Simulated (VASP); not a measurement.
# AgCl in VASP: notebook, part 2 of 2

VASP 6.6.1. Earlier steps stand in the parts before.

## (4) Single point, PBEsol (one atom moved)

INCAR reads:

```
SYSTEM = AgCl
PREC = Accurate ; ENCUT = 520
EDIFF = 1E-6 ; ISMEAR = 0
SIGMA = 0.02 ; LREAL = .False.
LASPH = .True. ; NELM = 100
ALGO = Normal ; ISIF = 2
LWAVE = .False. ; LCHARG = .False.
GGA = PS ; NBANDS = 16
```

KPOINTS reads:

```
Automatic mesh
0
Gamma
  8 8 8
  0 0 0
```

POSCAR reads:

```
AgCl
1.0
    0.0000000000      2.7731500000      2.7731500000
    2.7731500000      0.0000000000      2.7731500000
    2.7731500000      2.7731500000      0.0000000000
Ag Cl
1 1
Direct
    0.4952058129      0.4892955664      0.5094351189
    0.0000000000      0.0000000000      0.0000000000
```

Potentials or basis: VASP PAW PBE potentials, release 64 (Ag, Cl).

Run with:

```console
$ cat potpaw_PBE.64/Ag/POTCAR potpaw_PBE.64/Cl/POTCAR > POTCAR
$ mpirun -np 1 vasp_std > vasp.out
```

OUTCAR:

```text
SYSTEM = AgCl
   PREC = Accurate
   ENCUT = 520
   EDIFF = 1E-6
   ISMEAR = 0
   LREAL = .False.
   LASPH = .True.
   NELM = 100
   ISIF = 2
   GGA = PS

 ion  position               nearest neighbor table
   1  0.495  0.489  0.509-   2 2.73   2 2.76   2 2.77   2 2.78   2 2.79   2 2.82
   2  0.000  0.000  0.000-   1 2.73   1 2.76   1 2.77   1 2.78   1 2.79   1 2.82

  LATTYP: Found a face centered cubic cell.
 ALAT       =     5.5463000000

  Lattice vectors:

 A1 = (   0.0000000000,   2.7731500000,   2.7731500000)
 A2 = (   2.7731500000,   0.0000000000,   2.7731500000)
 A3 = (   2.7731500000,   2.7731500000,   0.0000000000)

Analysis of symmetry for initial positions (statically):
=====================================================================
 Subroutine PRICEL returns:
 Original cell was already a primitive cell.

 Routine SETGRP: Setting up the symmetry group for a
 face centered cubic supercell.

 Subroutine GETGRP returns: Found  1 space group operations
 (whereof  1 operations were pure point group operations)
 out of a pool of 48 trial point group operations.

The static configuration has the point symmetry C_1 .

Analysis of symmetry for dynamics (positions and initial velocities):
=====================================================================
 Subroutine PRICEL returns:
 Original cell was already a primitive cell.

 Routine SETGRP: Setting up the symmetry group for a
 face centered cubic supercell.

 Subroutine GETGRP returns: Found  1 space group operations
 (whereof  1 operations were pure point group operations)
 out of a pool of 48 trial point group operations.

The dynamic configuration has the point symmetry C_1 .

 Subroutine INISYM returns: Found  1 space group operations
 (whereof  1 operations are pure point group operations),
 and found     1 'primitive' translations

----------------------------------------------------------------------------------------

                                     Primitive cell

  volume of cell :      42.6530

  direct lattice vectors                    reciprocal lattice vectors
     0.000000000  2.773150000  2.773150000    -0.180300380  0.180300380  0.180300380
     2.773150000  0.000000000  2.773150000     0.180300380 -0.180300380  0.180300380
     2.773150000  2.773150000  0.000000000     0.180300380  0.180300380 -0.180300380

  length of vectors
     3.921826340  3.921826340  3.921826340     0.312289420  0.312289420  0.312289420

  position of ions in fractional coordinates (direct lattice)
     0.495205813  0.489295566  0.509435119
     0.000000000  0.000000000  0.000000000

  ion indices of the primitive-cell ions
   primitive index   ion index
                 1           1
                 2           2

----------------------------------------------------------------------------------------

 KPOINTS: Automatic mesh

Automatic generation of k-mesh.
 Grid dimensions read from file:
 generate k-points for:    8    8    8

 Generating k-lattice:

  Cartesian coordinates                     Fractional coordinates (reciprocal lattice)
    -0.022537548  0.022537548  0.022537548     0.125000000  0.000000000  0.000000000
     0.022537548 -0.022537548  0.022537548     0.000000000  0.125000000  0.000000000
     0.022537548  0.022537548 -0.022537548     0.000000000  0.000000000  0.125000000

  Length of vectors
     0.039036177  0.039036177  0.039036177

  Shift w.r.t. Gamma in fractional coordinates (k-lattice)
     0.000000000  0.000000000  0.000000000

 Subroutine IBZKPT returns following result:
 ===========================================

 Found    260 irreducible k-points:

 Following reciprocal coordinates:
            Coordinates               Weight
  0.000000  0.000000  0.000000      1.000000
  0.125000  0.000000  0.000000      2.000000
  0.000000  0.125000  0.000000      2.000000
  0.000000  0.000000  0.125000      2.000000
  0.125000  0.125000  0.125000      2.000000
  0.250000  0.000000  0.000000      2.000000
[... 16 lines left out ...]
  0.125000  0.000000  0.250000      2.000000
  0.125000  0.125000 -0.125000      2.000000
 [... further k-points ...]
   k-points           NKPTS =    260   k-points in BZ     NKDIM =    260   number of bands    NBANDS=     16
   number of dos      NEDOS =    301   number of ions     NIONS =      2
   total plane-waves  NPLWV =  27000
   dimension x,y,z NGX =    30 NGY =   30 NGZ =   30
   dimension x,y,z NGXF=    60 NGYF=   60 NGZF=   60
   ions per type =               1   1
   NGX,Y,Z   is equivalent  to a cutoff of  12.72, 12.72, 12.72 a.u.
   NGXF,Y,Z  is equivalent  to a cutoff of  25.43, 25.43, 25.43 a.u.
 SYSTEM =  AgCl
   PREC   = accura    normal or accurate (medium, high low for compatibility)
   ISTART =      0    job   : 0-new  1-cont  2-samecut
   ICHARG =      2    charge: 1-file 2-atom 10-const
   ISPIN  =      1    spin polarized calculation?
   LNONCOLLINEAR =      F non collinear calculations
   LSORBIT =      F    spin-orbit coupling
   LASPH  =      T    aspherical Exc in radial PAW
   ENCUT  =  520.0 eV  38.22 Ry    6.18 a.u.   7.29  7.29  7.29*2*pi/ulx,y,z
   NELM   =    100;   NELMIN=  2; NELMDL= -5     # of ELM steps
   EDIFF  = 0.1E-05   stopping-criterion for ELM
   LREAL  =      F    real-space projection
   EDIFFG = 0.1E-04   stopping-criterion for IOM
   NSW    =      0    number of steps for IOM
   IBRION =     -1    ionic relax: 0-MD 1-quasi-New 2-CG
   NFREE  =      0    steps in history (QN), initial steepest desc. (CG)
   ISIF   =      2    stress and relaxation
   ISYM   =      2    0-nonsym 1-usesym 2-fastsym
   POTIM  = 0.5000    time-step for ionic-motion
   TEBEG  =    0.0;   TEEND  =   0.0 temperature during run
   PSTRESS=    0.0 pullay stress
   NELECT =      18.0000    total number of electrons
   NUPDOWN=      -1.0000    fix difference up-down
   EMIN   =  10.00;   EMAX   =-10.00  energy-range for DOS
   EFERMI =   0.00;   METHOD = LEGACY
   ISMEAR =     0;   SIGMA  =   0.02  broadening in eV -4-tet -1-fermi 0-gaus
   EFERMI_NEDOS =   21; number of points for ismear=-14 and -15
   IALGO  =     38    algorithm
   IMIX   =      4    mixing-type and parameters
     AMIX     =   0.40;   BMIX     =  1.00
     AMIX_MAG =   1.60;   BMIX_MAG =  1.00
  volume/ion in A,a.u.               =      21.33       143.92
  Fermi-wavevector in a.u.,A,eV,Ry     =   1.227955  2.320498 20.515850  1.507872
  Thomas-Fermi vector in A             =   2.362898
   LORBIT       =      0    0 simple, 1 ext, 2 COOP (PROOUT), +10 PAW based schemes
   GGA     = PS    functional components
   LHFCALC =     F    Hartree Fock is set to
   AEXX    =    0.0000 exact exchange contribution
   IVDW    =     0    specifies the selected vdW correction
   LEPSILON=     F    determine dielectric tensor
   LRPA    =     F    only Hartree local field effects (RPA)
 non-spin polarized calculation
 Gauss-broadening in eV      SIGMA  =   0.02
  energy-cutoff  :      520.00
  volume of cell :       42.65
 maximum number of plane-waves:      1174
 NGX is ok and might be reduce to    30

 number of electron      18.0000001 magnetization

 Free energy of the ion-electron system (eV)
  ---------------------------------------------------
  ext. energy  EPLUGINS =         0.00000000
  ---------------------------------------------------
  free energy    TOTEN  =        -6.04048824 eV

  energy without entropy =       -6.04048824  energy(sigma->0) =       -6.04048824

 E-fermi :   3.8267     XC(G=0): -10.2152

 val. band max:        3.7132372118   @ k =   0.0000   0.5000   0.0000
 cond. band min:       4.4438386689   @ k =   0.0000   0.0000   0.0000
 fundamental gap:      0.7306014571
 Fermi energy:         3.8266546113

 k-point     1 :       0.0000    0.0000    0.0000
  band No.  band energies     occupation
      1     -11.4308      2.00000
      2       1.1534      2.00000
      3       1.1876      2.00000
      4       1.1901      2.00000
      5       1.2381      2.00000
      6       1.2725      2.00000
[... 8 lines left out ...]
     15      16.8418      0.00000
     16      16.8806      0.00000
[... 419 lines left out ...]
 k-point    24 :       0.1250    0.1250   -0.1250
  band No.  band energies     occupation
      1     -11.2330      2.00000
      2      -0.5513      2.00000
      3       0.3105      2.00000
      4       0.3927      2.00000
      5       1.2561      2.00000
      6       1.4402      2.00000
[... 8 lines left out ...]
     15      17.0955      0.00000
     16      17.5610      0.00000

 [... further k-points ...]

------------------------ aborting loop because EDIFF is reached ----------------------------------------

  FORCE on cell =-STRESS in cart. coord.  units (eV):
  Direction    XX          YY          ZZ          XY          YZ          ZX
  --------------------------------------------------------------------------------------
  -------------------------------------------------------------------------------------
  Total       -0.7281723     -0.7264621     -0.7071872      0.0001816      0.0018161     -0.0004949
  in kB      -27.3523494    -27.2881103    -26.5640879      0.0068223      0.0682182     -0.0185918
  external PRESSURE =     -27.0681825 kB  Pullay stress =       0.0000000 kB

 VOLUME and BASIS-vectors are now :
 -----------------------------------------------------------------------------
  energy-cutoff  :      520.00
  volume of cell :       42.65
      direct lattice vectors                 reciprocal lattice vectors
     0.000000000  2.773150000  2.773150000    -0.180300380  0.180300380  0.180300380
     2.773150000  0.000000000  2.773150000     0.180300380 -0.180300380  0.180300380
     2.773150000  2.773150000  0.000000000     0.180300380  0.180300380 -0.180300380

 POSITION                                       TOTAL-FORCE (eV/Angst)
 -----------------------------------------------------------------------------------
      2.76963      2.78602      2.73017         0.002736     -0.010036      0.034351
      0.00000      0.00000      0.00000        -0.002736      0.010036     -0.034351
 -----------------------------------------------------------------------------------
    total drift:                                0.000007     -0.000029      0.000014

  FREE ENERGIE OF THE ION-ELECTRON SYSTEM (eV)
  ---------------------------------------------------
  free  energy   TOTEN  =        -6.0404882412 eV

  energy  without entropy=       -6.0404882412  energy(sigma->0) =       -6.04048824
```

OSZICAR:

```text
N       E                     dE             d eps       ncg     rms          rms(c)
DAV:   1     0.905396134556E+02    0.90540E+02   -0.85576E+03  8320   0.102E+03
DAV:   2    -0.317875417032E+01   -0.93718E+02   -0.85973E+02 10464   0.215E+02
DAV:   3    -0.619030340343E+01   -0.30115E+01   -0.30033E+01 10528   0.395E+01
DAV:   4    -0.620489838374E+01   -0.14595E-01   -0.14594E-01 10448   0.316E+00
DAV:   5    -0.620505354129E+01   -0.15516E-03   -0.15516E-03 10592   0.325E-01    0.644E+00
DAV:   6    -0.604467468616E+01    0.16038E+00   -0.28293E-01 10992   0.704E+00    0.419E+00
DAV:   7    -0.604190143232E+01    0.27733E-02   -0.67864E-02  9712   0.172E+00    0.194E+00
DAV:   8    -0.604048865414E+01    0.14128E-02   -0.41039E-03 10112   0.653E-01    0.299E-01
DAV:   9    -0.604045625022E+01    0.32404E-04   -0.37997E-04 10552   0.266E-01    0.525E-02
DAV:  10    -0.604048611393E+01   -0.29864E-04   -0.52747E-05 10128   0.632E-02    0.116E-02
DAV:  11    -0.604048828667E+01   -0.21727E-05   -0.16189E-06 10744   0.969E-03    0.215E-03
DAV:  12    -0.604048824125E+01    0.45422E-07   -0.84358E-08  4968   0.200E-03
   1 F= -.60404882E+01 E0= -.60404882E+01  d E =-.633328E-18
```

It took 3.4 min on 1 thread of Intel Xeon Platinum 8259CL at 2.50GHz (Skylake/Cascade Lake), shared host; peak memory 0.3 GiB.

What came out:

| Item | Value |
| --- | --- |
| Free energy | -6.0405 eV |
| Pressure | -2.7 GPa |
| Largest force | 0.036 eV/Å |
| Band gap on the k mesh | 0.73 eV (least direct gap 2.94 eV) |

Forces on the atoms (eV/Å):
```
Ag   0.003 -0.010  0.034
Cl  -0.003  0.010 -0.034
```

Levels at points of the mesh, in eV from the valence-band top:
```csv
k point,band 7,band 8,band 9,band 10,band 11,band 12
"(0.00, 0.00, 0.00)",-2.28,-2.28,-2.21,0.73,10.73,10.74
"(0.50, 0.00, 0.00)",-1.79,0.00,0.00,4.04,6.44,7.53
"(0.00, 0.50, 0.00)",-1.78,0.00,0.00,4.04,6.44,7.53
"(0.00, 0.00, 0.50)",-1.78,0.00,0.00,4.04,6.44,7.53
"(0.50, 0.50, 0.50)",-1.79,0.00,0.00,4.04,6.44,7.53
"(0.50, 0.50, 0.00)",-1.98,-1.98,-1.90,2.24,7.85,8.46
"(0.00, 0.50, 0.50)",-1.98,-1.98,-1.90,2.24,7.84,8.46
"(0.50, 0.00, 0.50)",-1.98,-1.98,-1.90,2.24,7.84,8.46
```

Caveat: the cell differs from its parent crystal (one atom moved); semilocal functionals underestimate gaps, and a narrow one can read as zero; the PAW data sets were made with another functional, which shifts forces and pressure a little.

## (5) The runs side by side

```tsv
cell	gap on the mesh (eV)	pressure (GPa)
a = 3.851 Å, angles 60.0°, 2 atoms, strained	0.72	0.0
a = 3.806, b = 3.776, c = 3.776 Å, angles 60.5, 59.7, 59.7°, 2 atoms, strained	0.68	3.3
a = 3.922 Å, angles 60.0°, 2 atoms, one atom moved	0.73	-2.7
```

Alike in all rows: task single point; level PBEsol; potentials or basis VASP PAW PBE potentials, release 64 (Ag, Cl); no spin polarisation; k mesh 8 × 8 × 8; cutoff (eV) 520; smearing gaussian 0.02 eV.

Caveats: semilocal functionals underestimate gaps, and a narrow one can read as zero; the PAW data sets were made with another functional, which shifts forces and pressure a little; the cell stands under pressure (at least some runs).

Total energies depend on the potentials used, so only differences within one code and one set of settings carry meaning.
